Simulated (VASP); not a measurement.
# ZnIn7P8 (a cell with a defect) in VASP: single point with PBE

Aim: the single point of ZnIn7P8 (a cell with a defect) with PBE.

Program: VASP 6.6.1. These are calculated values, not measurements. Logs are shortened: lines on timing, memory, paths and dates and some standing lists are left out, and cuts for length are marked.

## 1. The cell of the first run

The cell holds a defect, 16 atoms: a = 8.428 Å, b = 8.428 Å, c = 8.428 Å, α = 60.00°, β = 60.00°, γ = 60.00°.

## 2. Single point, PBE

The input, INCAR:

```
  PREC = Accurate
  ENCUT = 400
  EDIFF = 1E-6
  ISMEAR = 0
  SIGMA = 0.02
  LREAL = False
  LASPH = True
  NELM = 120
  ALGO = Normal
  ISIF = 2
  LWAVE = False
  LCHARG = True
  GGA = PE
  LELF = True
  LVHAR = True
  NBANDS = 86
  NELECT = 144.0
  GGA_COMPAT = False
```

The input, KPOINTS:

```
Automatic mesh
0
Gamma
  3 3 3
```

The input, POSCAR:

```
ZnIn7P8
1.0
    0.0000000000      5.9597881066     -5.9597881066
    5.9597881066      5.9597881066      0.0000000000
    5.9597881066      0.0000000000     -5.9597881066
Zn In P
1 7 8
Direct
   -0.0020919157      0.0003719260      0.5020296511
    0.0028451758      0.4956232781      0.5065721114
    0.4937757783      0.0046928684      0.5064844434
    0.4937176936      0.4958275587      0.5064868779
    0.0028414144      0.0047955445      0.9973981670
    0.0028399582      0.4956954335      0.9974286084
    0.4937671482      0.0046956542      0.9975666024
    0.4981662328      0.5002567529      1.0020432998
    0.1175253205      0.1195065530      0.1441886437
    0.1216030507      0.6257910074      0.1275629735
    0.6238277620      0.1236446299      0.1275189501
    0.6238282319      0.6257354403      0.1275190172
    0.1175399877      0.1194414748      0.6212025722
    0.1174815480      0.6425065112      0.6212313532
    0.6402199793      0.1196050950      0.6213375884
    0.6238287445      0.6257313510      0.6254358351
```

Potentials or basis: VASP PAW PBE potentials, release 64 (Zn, In_d, P).

Launch:

```console
$ cat potpaw_PBE.64/Zn/POTCAR potpaw_PBE.64/In_d/POTCAR potpaw_PBE.64/P/POTCAR > POTCAR
$ mpirun -np 1 vasp_std > vasp.out
```

OUTCAR:

```text
PREC = Accurate
   ENCUT = 400
   EDIFF = 1E-6
   ISMEAR = 0
   LREAL = False
   LASPH = True
   NELM = 120
   ISIF = 2
   GGA = PE
   NELECT = 144.0

 ion  position               nearest neighbor table
   1  0.998  0.000  0.502-  15 2.46   9 2.46  14 2.46  13 2.46
   2  0.003  0.496  0.507-  14 2.59  13 2.59  10 2.61  16 2.61
   3  0.494  0.005  0.506-  15 2.59  13 2.59  16 2.61  11 2.61
   4  0.494  0.496  0.506-  15 2.59  14 2.59  16 2.61  12 2.61
   5  0.003  0.005  0.997-   9 2.59  13 2.59  10 2.61  11 2.61
   6  0.003  0.496  0.997-   9 2.59  14 2.59  10 2.61  12 2.61
[... 8 lines left out ...]
  15  0.640  0.120  0.621-   1 2.46   3 2.59   4 2.59   7 2.59
  16  0.624  0.626  0.625-   8 2.59   3 2.61   4 2.61   2 2.61

  LATTYP: Found a face centered cubic cell.
 ALAT       =    11.9195762132

  Lattice vectors:

 A1 = (   0.0000000000,   5.9597881066,  -5.9597881066)
 A2 = (   5.9597881066,   5.9597881066,   0.0000000000)
 A3 = (   5.9597881066,   0.0000000000,  -5.9597881066)

Analysis of symmetry for initial positions (statically):
=====================================================================
 Subroutine PRICEL returns:
 Original cell was already a primitive cell.

 Routine SETGRP: Setting up the symmetry group for a
 face centered cubic supercell.

 Subroutine GETGRP returns: Found  1 space group operations
 (whereof  1 operations were pure point group operations)
 out of a pool of 48 trial point group operations.

The static configuration has the point symmetry C_1 .

Analysis of symmetry for dynamics (positions and initial velocities):
=====================================================================
 Subroutine PRICEL returns:
 Original cell was already a primitive cell.

 Routine SETGRP: Setting up the symmetry group for a
 face centered cubic supercell.

 Subroutine GETGRP returns: Found  1 space group operations
 (whereof  1 operations were pure point group operations)
 out of a pool of 48 trial point group operations.

The dynamic configuration has the point symmetry C_1 .

 Subroutine INISYM returns: Found  1 space group operations
 (whereof  1 operations are pure point group operations),
 and found     1 'primitive' translations

----------------------------------------------------------------------------------------

[... 112 lines left out ...]
   NSW    =      0    number of steps for IOM
   IBRION =     -1    ionic relax: 0-MD 1-quasi-New 2-CG
   NFREE  =      0    steps in history (QN), initial steepest desc. (CG)
   ISIF   =      2    stress and relaxation
   ISYM   =      2    0-nonsym 1-usesym 2-fastsym
   POTIM  = 0.5000    time-step for ionic-motion
   TEBEG  =    0.0;   TEEND  =   0.0 temperature during run
   PSTRESS=    0.0 pullay stress
   NELECT =     144.0000    total number of electrons
   NUPDOWN=      -1.0000    fix difference up-down
   EMIN   =  10.00;   EMAX   =-10.00  energy-range for DOS
   EFERMI =   0.00;   METHOD = LEGACY
   ISMEAR =     0;   SIGMA  =   0.02  broadening in eV -4-tet -1-fermi 0-gaus
   EFERMI_NEDOS =   21; number of points for ismear=-14 and -15
   IALGO  =     38    algorithm
   IMIX   =      4    mixing-type and parameters
     AMIX     =   0.40;   BMIX     =  1.00
     AMIX_MAG =   1.60;   BMIX_MAG =  1.00
  volume/ion in A,a.u.               =      26.46       178.57
  Fermi-wavevector in a.u.,A,eV,Ry     =   1.142760  2.159502 17.767839  1.305899
  Thomas-Fermi vector in A             =   2.279457
   LORBIT       =      0    0 simple, 1 ext, 2 COOP (PROOUT), +10 PAW based schemes
   GGA     = PE    functional components
   LHFCALC =     F    Hartree Fock is set to
   AEXX    =    0.0000 exact exchange contribution
   IVDW    =     0    specifies the selected vdW correction
   LEPSILON=     F    determine dielectric tensor
   LRPA    =     F    only Hartree local field effects (RPA)
 non-spin polarized calculation
 Gauss-broadening in eV      SIGMA  =   0.02
  energy-cutoff  :      400.00
  volume of cell :      423.37
 maximum number of plane-waves:      7727
   NGX = 27   NGY = 27   NGZ = 27

 number of electron     144.0000026 magnetization

 Free energy of the ion-electron system (eV)
  ---------------------------------------------------
  ext. energy  EPLUGINS =         0.00000000
  ---------------------------------------------------
  free energy    TOTEN  =       -60.89131159 eV

  energy without entropy =      -60.89131159  energy(sigma->0) =      -60.89131159

 E-fermi :   4.4125     XC(G=0):  -9.0478

 val. band max:        4.3214828574   @ k =   0.0000   0.0000   0.0000
 cond. band min:       4.7238641106   @ k =   0.0000   0.0000   0.0000
 fundamental gap:      0.4023812532
 Fermi energy:         4.4124590606

 k-point     1 :       0.0000    0.0000    0.0000
  band No.  band energies     occupation
      1     -10.0737      2.00000
      2     -10.0736      2.00000
      3     -10.0736      2.00000
      4     -10.0113      2.00000
      5      -9.9747      2.00000
      6      -9.9745      2.00000
[... 1207 lines left out ...]
     83       8.0285      0.00000
     84       8.1185      0.00000
 [bands above 84 left out]

------------------------ aborting loop because EDIFF is reached ----------------------------------------

  FORCE on cell =-STRESS in cart. coord.  units (eV):
  Direction    XX          YY          ZZ          XY          YZ          ZX
  --------------------------------------------------------------------------------------
  -------------------------------------------------------------------------------------
  Total        4.6405963      4.6405730      4.6398982      0.0018463      0.0010811     -0.0020623
  in kB       17.5615125     17.5614245     17.5588706      0.0069872      0.0040911     -0.0078045
  external PRESSURE =      17.5606025 kB  Pullay stress =       0.0000000 kB

 VOLUME and BASIS-vectors are now :
 -----------------------------------------------------------------------------
  energy-cutoff  :      400.00
  volume of cell :      423.37
      direct lattice vectors                 reciprocal lattice vectors
     0.000000000  5.959788107 -5.959788107    -0.083895600  0.083895600 -0.083895600
     5.959788107  5.959788107  0.000000000     0.083895600  0.083895600  0.083895600
     5.959788107  0.000000000 -5.959788107     0.083895600 -0.083895600 -0.083895600

 POSITION                                       TOTAL-FORCE (eV/Angst)
 -----------------------------------------------------------------------------------
      2.99421      5.94954     -8.93931        -0.001767      0.001900     -0.002846
      5.97287      2.97077     -3.03602        -0.000112      0.000161      0.000739
      3.04651      2.97077     -5.96134         0.002159     -0.000724      0.001200
      5.97358      5.89748     -5.96101         0.000253     -0.002164      0.000746
      5.97286      0.04551     -5.96122        -0.000250     -0.000184      0.000371
      8.89870      2.97117     -5.96139        -0.000129      0.000046      0.000543
[... 8 lines left out ...]
      4.41586      4.52840     -7.51862        -0.003670      0.003605     -0.004091
      7.45669      7.44711     -7.44535        -0.000499      0.000262      0.000041
 -----------------------------------------------------------------------------------
    total drift:                               -0.001526      0.001553      0.000417

  FREE ENERGIE OF THE ION-ELECTRON SYSTEM (eV)
  ---------------------------------------------------
  free  energy   TOTEN  =       -60.8913115936 eV

  energy  without entropy=      -60.8913115936  energy(sigma->0) =      -60.89131159
```

stdout:

```text
POSCAR found type information on POSCAR ZnInP
 POSCAR found :  3 types and      16 ions
 scaLAPACK will be used
 LDA part: xc-table for (Slater+PW92), standard interpolation
 POSCAR, INCAR and KPOINTS ok, starting setup
 FFT: planning ... GRIDC
 FFT: planning ... GRID_SOFT
 FFT: planning ... GRID
 WAVECAR not read
 entering main loop
 the old and the new charge density differ
 old charge density:   143.00000 new  144.00000
    0.154E+01
```

Run time: 8.7 min. Hardware: 1 thread of Intel Xeon Platinum 8175M at 2.50GHz (Skylake/Cascade Lake), shared host; peak memory 0.55 GiB.

What came out:

- Free energy: -60.8913 eV
- Largest force: 0.007 eV/Å

Forces in eV/Å, atoms in the order of the input:
```
Zn  -0.002  0.002 -0.003
In   0.000  0.000  0.001
In   0.002 -0.001  0.001
In   0.000 -0.002  0.001
In   0.000  0.000  0.000
In   0.000  0.000  0.001
In   0.000  0.000  0.003
In  -0.001  0.001 -0.001
P    0.003 -0.003 -0.003
P    0.000  0.000  0.000
P   -0.001  0.000  0.000
P    0.000  0.000  0.000
P   -0.002 -0.003  0.003
P    0.003  0.003  0.002
P   -0.004  0.004 -0.004
P    0.000  0.000  0.000
```

Caveat: the cell carries a net charge on a neutralising background, which shifts energy and pressure; the cell is charged against a uniform background, so pressure and absolute levels hang on convention; spin-orbit coupling is left out, which moves the levels of the heavy elements.
